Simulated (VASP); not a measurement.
# GaP in VASP: notebook

Runs on GaP. Level: PBE. Tasks: single point.

All numbers are computed with VASP 6.6.1; they aren't measurements. Logs are shortened: lines on timing, memory, paths and dates and some standing lists are left out, and cuts for length are marked.

## Step 1: The cell of the first run

The cell holds a slab with vacuum, 2 atoms: a = 4.053 Å, b = 4.053 Å, c = 28.000 Å, α = 90.00°, β = 90.00°, γ = 120.00°.

## Step 2: Single point, PBE

Input file INCAR:

```
SYSTEM = GaP
PREC = Accurate ; ENCUT = 400
EDIFF = 1E-6 ; ISMEAR = 0
SIGMA = 0.02 ; LREAL = .FALSE.
LASPH = .TRUE. ; NELM = 120
ALGO = Normal ; ISIF = 2
LWAVE = .FALSE. ; LCHARG = .FALSE.
LDIPOL = .TRUE. ; IDIPOL = 3
DIPOL = 0.5 0.5 0.500 ; GGA = PE
NBANDS = 16 ; GGA_COMPAT = .FALSE.
NELMDL = -8
```

Input file KPOINTS:

```
regular mesh
0
G
  9 9 1
  0 0 0
```

Input file POSCAR:

```
GaP
1.0
    4.0530000000      0.0000000000      0.0000000000
   -2.0265000000      3.5100009615      0.0000000000
    0.0000000000      0.0000000000     28.0000000000
Ga P
1 1
Direct
    0.3333333333      0.6666666667      0.5127500000
    0.6666666667      0.3333333333      0.4872500000
```

Potentials or basis: VASP PAW PBE potentials, release 64 (Ga_d, P).

Run with:

```bash
$ cat potpaw_PBE.64/Ga_d/POTCAR potpaw_PBE.64/P/POTCAR > POTCAR
$ mpirun -np 1 vasp_std > vasp.out
```

OUTCAR:

```text
SYSTEM = GaP
   PREC = Accurate
   ENCUT = 400
   EDIFF = 1E-6
   ISMEAR = 0
   LREAL = .FALSE.
   LASPH = .TRUE.
   NELM = 120
   ISIF = 2
   GGA = PE
   NELMDL = -8

 ion  position               nearest neighbor table
   1  0.333  0.667  0.513-   2 2.45   2 2.45   2 2.45
   2  0.667  0.333  0.487-   1 2.45   1 2.45   1 2.45

  LATTYP: Found a hexagonal cell.
 ALAT       =     4.0530000000
 C/A-ratio  =     6.9084628670

  Lattice vectors:

 A1 = (   4.0530000000,   0.0000000000,   0.0000000000)
 A2 = (  -2.0265000000,   3.5100009615,   0.0000000000)
 A3 = (   0.0000000000,   0.0000000000,  28.0000000000)

Analysis of symmetry for initial positions (statically):
=====================================================================
 Subroutine PRICEL returns:
 Original cell was already a primitive cell.

 Routine SETGRP: Setting up the symmetry group for a
 hexagonal supercell.

 Subroutine GETGRP returns: Found  6 space group operations
 (whereof  6 operations were pure point group operations)
 out of a pool of 24 trial point group operations.

The static configuration has the point symmetry C_3v.

Analysis of symmetry for dynamics (positions and initial velocities):
=====================================================================
 Subroutine PRICEL returns:
 Original cell was already a primitive cell.

 Routine SETGRP: Setting up the symmetry group for a
 hexagonal supercell.

 Subroutine GETGRP returns: Found  6 space group operations
 (whereof  6 operations were pure point group operations)
 out of a pool of 24 trial point group operations.

The dynamic configuration has the point symmetry C_3v.

 Subroutine INISYM returns: Found  6 space group operations
 (whereof  6 operations are pure point group operations),
 and found     1 'primitive' translations

----------------------------------------------------------------------------------------

                                     Primitive cell

  volume of cell :     398.3289

  direct lattice vectors                    reciprocal lattice vectors
     4.053000000  0.000000000  0.000000000     0.246730817  0.142450103  0.000000000
    -2.026500000  3.510000961  0.000000000     0.000000000  0.284900207  0.000000000
     0.000000000  0.000000000 28.000000000     0.000000000  0.000000000  0.035714286

  length of vectors
     4.053000000  4.053000000 28.000000000     0.284900207  0.284900207  0.035714286

  position of ions in fractional coordinates (direct lattice)
     0.333333333  0.666666667  0.512750000
     0.666666667  0.333333333  0.487250000

  ion indices of the primitive-cell ions
   primitive index   ion index
                 1           1
                 2           2

----------------------------------------------------------------------------------------

 KPOINTS: regular mesh

Automatic generation of k-mesh.
 Grid dimensions read from file:
 generate k-points for:    9    9    1

 Generating k-lattice:

  Cartesian coordinates                     Fractional coordinates (reciprocal lattice)
     0.027414535  0.015827789  0.000000000     0.111111111  0.000000000  0.000000000
     0.000000000  0.031655579  0.000000000     0.000000000  0.111111111  0.000000000
     0.000000000  0.000000000  0.035714286     0.000000000  0.000000000  1.000000000

  Length of vectors
     0.031655579  0.031655579  0.035714286

  Shift w.r.t. Gamma in fractional coordinates (k-lattice)
     0.000000000  0.000000000  0.000000000

 Subroutine IBZKPT returns following result:
 ===========================================

 Found     12 irreducible k-points:

 Following reciprocal coordinates:
            Coordinates               Weight
  0.000000  0.000000  0.000000      1.000000
  0.111111  0.000000  0.000000      6.000000
  0.222222 -0.000000  0.000000      6.000000
  0.333333  0.000000  0.000000      6.000000
  0.444444 -0.000000  0.000000      6.000000
  0.111111  0.111111  0.000000      6.000000
  0.222222  0.111111  0.000000     12.000000
  0.333333  0.111111  0.000000     12.000000
  0.444444  0.111111  0.000000      6.000000
  0.222222  0.222222  0.000000      6.000000
  0.333333  0.222222  0.000000     12.000000
  0.333333  0.333333  0.000000      2.000000
   k-points           NKPTS =     12   k-points in BZ     NKDIM =     12   number of bands    NBANDS=     16
   number of dos      NEDOS =    301   number of ions     NIONS =      2
   total plane-waves  NPLWV = 150528
   dimension x,y,z NGX =    28 NGY =   28 NGZ =  192
   dimension x,y,z NGXF=    56 NGYF=   56 NGZF=  384
   ions per type =               1   1
   NGX,Y,Z   is equivalent  to a cutoff of  11.49, 11.49, 11.40 a.u.
   NGXF,Y,Z  is equivalent  to a cutoff of  22.97, 22.97, 22.80 a.u.
 SYSTEM =  GaP
   PREC   = accura    normal or accurate (medium, high low for compatibility)
   ISTART =      0    job   : 0-new  1-cont  2-samecut
   ICHARG =      2    charge: 1-file 2-atom 10-const
   ISPIN  =      1    spin polarized calculation?
   LNONCOLLINEAR =      F non collinear calculations
   LSORBIT =      F    spin-orbit coupling
   LASPH  =      T    aspherical Exc in radial PAW
   ENCUT  =  400.0 eV  29.40 Ry    5.42 a.u.   6.61  6.61 45.66*2*pi/ulx,y,z
   NELM   =    120;   NELMIN=  2; NELMDL= -8     # of ELM steps
   EDIFF  = 0.1E-05   stopping-criterion for ELM
   LREAL  =      F    real-space projection
   EDIFFG = 0.1E-04   stopping-criterion for IOM
   NSW    =      0    number of steps for IOM
   IBRION =     -1    ionic relax: 0-MD 1-quasi-New 2-CG
   NFREE  =      0    steps in history (QN), initial steepest desc. (CG)
   ISIF   =      2    stress and relaxation
   ISYM   =      2    0-nonsym 1-usesym 2-fastsym
   POTIM  = 0.5000    time-step for ionic-motion
   TEBEG  =    0.0;   TEEND  =   0.0 temperature during run
   PSTRESS=    0.0 pullay stress
   NELECT =      18.0000    total number of electrons
   NUPDOWN=      -1.0000    fix difference up-down
   EMIN   =  10.00;   EMAX   =-10.00  energy-range for DOS
   EFERMI =   0.00;   METHOD = LEGACY
   ISMEAR =     0;   SIGMA  =   0.02  broadening in eV -4-tet -1-fermi 0-gaus
   EFERMI_NEDOS =   21; number of points for ismear=-14 and -15
   IALGO  =     38    algorithm
   IMIX   =      4    mixing-type and parameters
     AMIX     =   0.40;   BMIX     =  1.00
     AMIX_MAG =   1.60;   BMIX_MAG =  1.00
  volume/ion in A,a.u.               =     199.16      1344.03
  Fermi-wavevector in a.u.,A,eV,Ry     =   0.583112  1.101921  4.626242  0.340019
  Thomas-Fermi vector in A             =   1.628282
   LORBIT       =      0    0 simple, 1 ext, 2 COOP (PROOUT), +10 PAW based schemes
   GGA     = PE    functional components
   LHFCALC =     F    Hartree Fock is set to
   AEXX    =    0.0000 exact exchange contribution
   IVDW    =     0    specifies the selected vdW correction
   LEPSILON=     F    determine dielectric tensor
   LRPA    =     F    only Hartree local field effects (RPA)
 non-spin polarized calculation
 Gauss-broadening in eV      SIGMA  =   0.02
  energy-cutoff  :      400.00
  volume of cell :      398.33
 maximum number of plane-waves:      7315
 NGX is ok and might be reduce to    28
   NGX = 13   NGY = 13   NGZ = 91

 dipolmoment           0.000000      0.000000      0.000002 electrons x Angstroem

 number of electron      18.0000009 magnetization

 dipolmoment           0.000000      0.000000     -0.095453 electrons x Angstroem

 Free energy of the ion-electron system (eV)
  ---------------------------------------------------
  ext. energy  EPLUGINS =         0.00000000
  ---------------------------------------------------
  free energy    TOTEN  =        -7.98416542 eV

  energy without entropy =       -7.98416542  energy(sigma->0) =       -7.98416542

 E-fermi :  -4.2306     XC(G=0):  -1.5532

 val. band max:       -4.3534691642   @ k =   0.0000   0.0000   0.0000
 cond. band min:      -2.8849205256   @ k =   0.0000   0.0000   0.0000
 fundamental gap:      1.4685486386
 Fermi energy:        -4.2306494216

 k-point     1 :       0.0000    0.0000    0.0000
  band No.  band energies     occupation
      1     -18.5256      2.00000
      2     -18.4503      2.00000
      3     -18.4503      2.00000
      4     -18.3599      2.00000
      5     -18.3599      2.00000
      6     -14.4749      2.00000
[... 8 lines left out ...]
     15       0.8706      0.00000
     16       1.3136      0.00000

 k-point     2 :       0.1111    0.0000    0.0000
  band No.  band energies     occupation
      1     -18.5225      2.00000
      2     -18.4532      2.00000
      3     -18.4504      2.00000
      4     -18.3618      2.00000
      5     -18.3565      2.00000
      6     -14.3634      2.00000
[... 8 lines left out ...]
     15       1.0434      0.00000
     16       1.4371      0.00000

 k-point     3 :       0.2222   -0.0000    0.0000
  band No.  band energies     occupation
      1     -18.5148      2.00000
      2     -18.4606      2.00000
      3     -18.4507      2.00000
      4     -18.3667      2.00000
      5     -18.3479      2.00000
      6     -14.0439      2.00000
[... 8 lines left out ...]
     15       1.8372      0.00000
     16       1.9656      0.00000

 k-point     4 :       0.3333    0.0000    0.0000
  band No.  band energies     occupation
      1     -18.5064      2.00000
      2     -18.4691      2.00000
      3     -18.4512      2.00000
      4     -18.3720      2.00000
      5     -18.3378      2.00000
      6     -13.5794      2.00000
[... 8 lines left out ...]
     15       2.7237      0.00000
     16       2.8387      0.00000
[... 96 lines left out ...]
 k-point    10 :       0.2222    0.2222    0.0000
  band No.  band energies     occupation
      1     -18.5005      2.00000
      2     -18.4726      2.00000
      3     -18.4532      2.00000
      4     -18.3710      2.00000
      5     -18.3378      2.00000
      6     -13.3325      2.00000
[... 8 lines left out ...]
     15       2.4117      0.00000
     16       2.8127      0.00000

 k-point    11 :       0.3333    0.2222    0.0000
  band No.  band energies     occupation
      1     -18.4934      2.00000
      2     -18.4783      2.00000
      3     -18.4545      2.00000
      4     -18.3716      2.00000
      5     -18.3354      2.00000
      6     -12.9733      2.00000
[... 8 lines left out ...]
     15       3.3993      0.00000
     16       3.6024      0.00000

 k-point    12 :       0.3333    0.3333    0.0000
  band No.  band energies     occupation
      1     -18.4859      2.00000
      2     -18.4843      2.00000
      3     -18.4556      2.00000
      4     -18.3704      2.00000
      5     -18.3366      2.00000
      6     -12.8323      2.00000
[... 8 lines left out ...]
     15       3.5882      0.00000
     16       3.8175      0.00000

------------------------ aborting loop because EDIFF is reached ----------------------------------------

 vacuum level on the upper side and lower side of the slab       (xc-potential included)        -0.603         0.587

  FORCE on cell =-STRESS in cart. coord.  units (eV):
  Direction    XX          YY          ZZ          XY          YZ          ZX
  --------------------------------------------------------------------------------------
  -------------------------------------------------------------------------------------
  Total       -2.9498836     -2.9498836     -0.7949866      0.0000000     -0.0000000      0.0000000
  in kB      -11.8651599    -11.8651599     -3.1976323      0.0000000     -0.0000000      0.0000000
  external PRESSURE =      -8.9759840 kB  Pullay stress =       0.0000000 kB

 VOLUME and BASIS-vectors are now :
 -----------------------------------------------------------------------------
  energy-cutoff  :      400.00
  volume of cell :      398.33
      direct lattice vectors                 reciprocal lattice vectors
     4.053000000  0.000000000  0.000000000     0.246730817  0.142450103  0.000000000
    -2.026500000  3.510000961  0.000000000     0.000000000  0.284900207  0.000000000
     0.000000000  0.000000000 28.000000000     0.000000000  0.000000000  0.035714286

 POSITION                                       TOTAL-FORCE (eV/Angst)
 -----------------------------------------------------------------------------------
     -0.00000      2.34000     14.35700         0.000000     -0.000000     -1.037932
      2.02650      1.17000     13.64300        -0.000000      0.000000      1.037932
 -----------------------------------------------------------------------------------
    total drift:                                0.000004     -0.000002      0.001482

  FREE ENERGIE OF THE ION-ELECTRON SYSTEM (eV)
  ---------------------------------------------------
  free  energy   TOTEN  =        -7.9841654173 eV

  energy  without entropy=       -7.9841654173  energy(sigma->0) =       -7.98416542

 vacuum level on the upper side and lower side of the slab         0.346         1.562
```

Wall time 1.8 min (1 thread of Intel Xeon 8481C, shared host); peak memory 0.39 GiB.

What came out:

| Quantity | Value |
| --- | --- |
| Free energy | -7.9842 eV |
| Largest force | 1.038 eV/Å |
| Band gap on the k mesh | 1.47 eV |

Forces in eV/Å, atoms in the order of the input:
```
Ga   0.000  0.000 -1.038
P    0.000  0.000  1.038
```

## Step 3: Single point, PBE

This run uses another cell than the first one.

Input file INCAR:

```
ALGO = Normal
DIPOL = 0.5 0.5 0.500
EDIFF = 1E-6
ENCUT = 400
GGA = PE
GGA_COMPAT = F
IDIPOL = 3
ISIF = 2
ISMEAR = 0
LASPH = T
LCHARG = F
LDIPOL = T
LREAL = F
LWAVE = F
NBANDS = 16
NELM = 120
NELMDL = -8
PREC = Accurate
SIGMA = 0.02
```

Input file KPOINTS:

```
k-points
0
Gamma
  9 9 1
```

Input file POSCAR:

```
GaP
1.0
    3.9530000000      0.0000000000      0.0000000000
   -1.9765000000      3.4233984212      0.0000000000
    0.0000000000      0.0000000000     28.0000000000
Ga P
1 1
Direct
    0.3333333333      0.6666666667      0.5051071429
    0.6666666667      0.3333333333      0.4948928571
```

Potentials or basis: VASP PAW PBE potentials, release 64 (Ga_d, P).

Run with:

```bash
$ cat potpaw_PBE.64/Ga_d/POTCAR potpaw_PBE.64/P/POTCAR > POTCAR
$ mpirun -np 1 vasp_std > vasp.out
```

Wall time 96 s (1 thread of Intel Xeon 8481C, shared host); peak memory 0.39 GiB.

The run converged. Its results:

- Free energy: -8.2451 eV
- Largest force: 0.046 eV/Å
- Band gap on the k mesh: 1.17 eV (least direct gap 1.83 eV)

Forces on the atoms (eV/Å):
```
Ga   0.000  0.000  0.046
P    0.000  0.000 -0.046
```

Levels at points of the mesh, in eV from the valence-band top:
```
           k point  band 7  band 8  band 9  band 10  band 11  band 12
(0.00, 0.00, 0.00)   -2.14   -0.67   -0.67     1.17     3.98     4.64
```

[end of part 1 of 2]
